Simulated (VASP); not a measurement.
Here is a VASP 6.6.1 calculation.

Contents of INCAR:

```
PREC = Accurate
ENCUT = 520
EDIFF = 1E-6
ISMEAR = 0
SIGMA = 0.04
LREAL = False
LASPH = True
NELM = 120
ALGO = Normal
ISIF = 2
LWAVE = False
LCHARG = False
LDIPOL = True
IDIPOL = 3
DIPOL = 0.5 0.5 0.641
GGA = PS
IVDW = 12
NBANDS = 16
GGA_COMPAT = False
NELMDL = -8
```

KPOINTS

```
Automatic mesh
0
Gamma
  12 12 1
```

File POSCAR:

```
GaN
1.0
    3.1512732020      0.0000000000      0.0000000000
   -1.5756366010      2.7290826472      0.0000000000
    0.0000000000      0.0000000000     21.3400000000
Ga N
1 1
Direct
    0.3333333333      0.6666666667      0.6404832523
    0.0000000000      0.0000000000      0.6419198598
```

Potentials or basis: VASP PAW PBE potentials, release 64 (Ga_d, N).

Run with:

```console
$ cat potpaw_PBE.64/Ga_d/POTCAR potpaw_PBE.64/N/POTCAR > POTCAR
$ mpirun -np 1 vasp_std > vasp.out
```

(1) Predict the largest force.

(2) Estimate the dispersion energy per atom.

(3) What does it give for the band gap on the k mesh?

Answers

(1) 0.110 eV/Å.

(2) -0.067 eV.

(3) 2.50 eV, indirect (least direct gap 2.67 eV).

Caveat: the PAW data sets were made with another functional, which shifts forces and pressure a little.

Run time: the PBEsol+D3(BJ) single point behind this (2 atoms in its input) took 5 min on one MPI rank of Intel Xeon 8259CL. The host was shared with other jobs.
